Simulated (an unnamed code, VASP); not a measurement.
# InAs in VASP and in the unnamed code

```
In As
1.0
     0.00000    3.13504    3.08939
     3.13504    0.00000    3.08939
     3.13504    3.13504    0.00000
In As
1 1
Cartesian
  0.0000 0.0000 0.0000
  4.7026 4.7026 4.6341
```

Change from the starting cell: strain +0.030 along x and y, +0.015 along z, atoms carried along.

Alike in both runs: task single point; functional PBEsol; k mesh 18 × 18 × 18; occupations gaussian, width 0.15 eV; no spin polarisation.

```csv
,VASP,unnamed code
version,VASP 6.6.1,unnamed code
potentials or method,"VASP PAW PBE potentials, release 64 (In_d, As)","scalar-relativistic, plane waves, PAW"
plane-wave cutoff (eV),520,420
valence electrons in the cell,18,28
```

```csv
,VASP,unnamed code,unnamed code less VASP
gap on the k mesh at the Fermi level (eV),none,none,-
pressure (GPa),-3.4,-3.5,-0.05
"traceless stress, the component that is largest in VASP (GPa)",0.34,0.34,0.000
```

VASP's potentials were made for PBE, not for PBEsol. A gap of «none» marks a metal or a gap that the smearing closes. VASP's potentials hold 18 valence electrons a cell and the unnamed code's 28, so a difference there can come from the potentials and not from the codes.

Time and hardware:

- unnamed code: 17 s of wall time on 2 threads of a virtual AMD Turin (Zen 5), started by `dft run input.yaml --threads 2 --pin off --max-ram 5120MiB --backend cpu --events-out ev --progress --plain --runs-dir out`.

Each run was timed once on a host shared with other jobs, which can slow it. A time includes anything else that the run computed. The unnamed code was a development build.
